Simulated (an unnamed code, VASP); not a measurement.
## One calculation of YPdF5, two programs

INCAR

```
SYSTEM = YPdF5
ALGO = Normal ; EDIFF = 1E-6
ENCUT = 520 ; GGA = PE
ISIF = 2 ; ISMEAR = 0
ISPIN = 2 ; LASPH = .TRUE.
LCHARG = .FALSE. ; LMAXMIX = 4
LORBIT = 11 ; LREAL = .FALSE.
LWAVE = .FALSE. ; MAGMOM = 0 1 0 0 0 0 0
NBANDS = 41 ; NELM = 150
PREC = Accurate ; SIGMA = 0.1
```

Contents of KPOINTS:

```
k-points
0
G
  4 4 4
  0 0 0
```

Contents of POSCAR:

```
YPdF5
1.0
   -2.7801840571      2.7801840571      2.8241767860
    2.7801840571     -2.7801840571      2.8241767860
    2.7801840571      2.7801840571     -2.8241767860
Y Pd F
1 1 5
Direct
    0.2500000000      0.7500000000      0.5000000000
    0.7500000000      0.2500000000      0.5000000000
    0.2835633914      0.2835633914      0.5671267828
    0.7164366086      0.7164366086      0.4328732172
    0.7164366086      0.2835633914      0.0000000000
    0.2835633914      0.7164366086      0.0000000000
    0.0000000000      0.0000000000      0.0000000000
```

Input for the unnamed code:

```yaml
crystal:
  lattice:
    - [-2.7801840571, 2.7801840571, 2.824176786]
    - [2.7801840571, -2.7801840571, 2.824176786]
    - [2.7801840571, 2.7801840571, -2.824176786]
  atoms:
    - { symbol: "Y", position: [0.25, 0.75, 0.5] }
    - { symbol: Pd, position: [0.75, 0.25, 0.5], spin: 1.0 }
    - { symbol: F, position: [0.2835633914, 0.2835633914, 0.5671267828] }
    - { symbol: F, position: [0.7164366086, 0.7164366086, 0.4328732172] }
    - { symbol: F, position: [0.7164366086, 0.2835633914, 0.0] }
    - { symbol: F, position: [0.2835633914, 0.7164366086, 0.0] }
    - { symbol: F, position: [0.0, 0.0, 0.0] }
basis:
  ecutwfc: 420
kpoints:
  mp_grid: { grid: [4, 4, 4] }
hamiltonian:
  xc: pbe
scf:
  occupations: { method: gaussian, width: 0.1 }
  lower_state_search: "off"
output:
  forces: true
  stress: true
  eigenvalues: true
  populations: true
magnetization:
  spin_polarized: true
```

Alike in both runs: task single point; functional PBE; k mesh 4 × 4 × 4; occupations gaussian, width 0.1 eV; collinear spin.

```csv
,VASP,unnamed code
version,VASP 6.6.1,unnamed code
potentials or method,"VASP PAW PBE potentials, release 64 (Y_sv, Pd, F)","scalar-relativistic, plane waves, PAW"
plane-wave cutoff (eV),520,420
valence electrons in the cell,56,64
```

|  | VASP | unnamed code | unnamed code less VASP |
| --- | --- | --- | --- |
| gap on the k mesh at the Fermi level (eV) | none | none | - |
| pressure (GPa) | 0.8 | 1.1 | +0.28 |
| traceless stress, the component that is largest in VASP (GPa) | -0.17 | -0.19 | -0.019 |
| rms of the force components (eV/Å) | 0.001 | 0.004 | +0.0030 |
| net moment per atom (μB) | 0.12 | 0.29 | +0.168 |
| size of the moment on the site where the two differ most (μB) | 0.03 | 0.14 | +0.110 |

The net moments are unlike, so the other rows may belong to different states. Site moments also hang on the region over which each program counts them. Atom by atom the forces differ by 0.005 eV/Å (rms over components). A gap of «none» marks a metal or a gap that the smearing closes. VASP's potentials hold 56 valence electrons a cell and the unnamed code's 64, so a difference there can come from the potentials and not from the codes.

The k mesh is coarse, so the values compare programs but aren't converged.

Cost of the runs:

- unnamed code: 22 s of wall time on 1 thread of an AMD EPYC 7B13 (Zen 3), started by `dft run input.yaml --threads 1 --pin off --max-ram 2560MiB --backend cpu --events-out ev --progress --plain --runs-dir out`.

Each time is that of a single run on a host shared with other jobs, which can slow it. A run may also have computed things that aren't shown. The unnamed code was a development build. These times show the scale of the cost.
